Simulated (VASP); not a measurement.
Set up this calculation in VASP 6.6.1, as the native input.

```
Task                   : relaxation of cell and atoms
Functional             : PBE
Potentials or basis    : VASP PAW PBE potentials, release 64 (Ti_sv, Sn_d)
Cutoff                 : 600 eV
k mesh                 : 3 × 3 × 4
Occupations            : gaussian, width 0.1 eV
Spin                   : no spin polarisation
Dipole correction      : no
Further INCAR settings : ALGO = Fast; EDIFF = 1e-06; IBRION = 2; EDIFFG = -0.04; NSW = 90; ISIF = 3
```

The structure of TiSn5 lies in POSCAR:

```
TiSn5
1.0
    5.9162133800      0.0000000000      0.0000000000
   -2.9581066900      5.1235910800      0.0000000000
    0.0000000000      0.0000000000      4.8885785500
Ti Sn
1 5
Direct
    0.0000000000      0.0000000000      0.0000000000
    0.3333333300      0.6666666700      0.0000000000
    0.6666666700      0.3333333300      0.0000000000
    0.5000000000      0.0000000000      0.5000000000
    0.5000000000      0.5000000000      0.5000000000
    0.0000000000      0.5000000000      0.5000000000
```

The cell was generated, and may not be a known phase.

The input as run:

INCAR

```
SYSTEM = TiSn5
PREC     = Accurate       ! precision mode
ENCUT    = 600            ! plane-wave cutoff, eV
EDIFF    = 1E-6           ! SCF threshold, eV
ISMEAR   = 0              ! smearing method
SIGMA    = 0.1            ! smearing width, eV
LREAL    = .False.        ! projectors in reciprocal space
LASPH    = .True.         ! aspherical terms in the spheres
NELM     = 60             ! most SCF steps
ALGO     = Fast           ! electronic algorithm
ISIF     = 3              ! what is computed and relaxed
LWAVE    = .False.        ! write WAVECAR
LCHARG   = .False.        ! write CHGCAR
GGA      = PE             ! functional
IBRION   = 2              ! ionic algorithm
NSW      = 90             ! ionic steps
EDIFFG   = -0.04          ! ionic threshold
```

KPOINTS

```
Automatic mesh
0
Gamma
  3 3 4
  0 0 0
```

Potentials or basis: VASP PAW PBE potentials, release 64 (Ti_sv, Sn_d).

The run is started by

```console
$ cat potpaw_PBE.64/Ti_sv/POTCAR potpaw_PBE.64/Sn_d/POTCAR > POTCAR
$ mpirun -np 1 vasp_std > vasp.out
```

Results of the run:

```
Relaxed volume                        : 28.70 Å³/atom
Relaxed cell                          : a = 6.041 Å, b = 6.041 Å, c = 5.449 Å, α = 90.00°, β = 90.00°, γ = 120.00°
Space group after relaxing (to 0.1 Å) : P6/mmm (No. 191)
Energy gained by relaxing             : 171.7 meV/atom
Ionic steps                           : 6
Pressure after relaxing               : 0.1 GPa
Band gap on the k mesh                : zero (bands 41 and 42 overlap by 0.49 eV)
```

Caveat: the k points lie up to 0.40 Å⁻¹ apart in the final cell; the volume moved by over 15 % at a fixed basis, so the end points are rough; spin-orbit coupling is left out, which moves the levels of the heavy elements.

Wall time 52 min on 1 thread of Intel Xeon 8259CL, with other jobs on the host, peak memory 0.35 GiB.
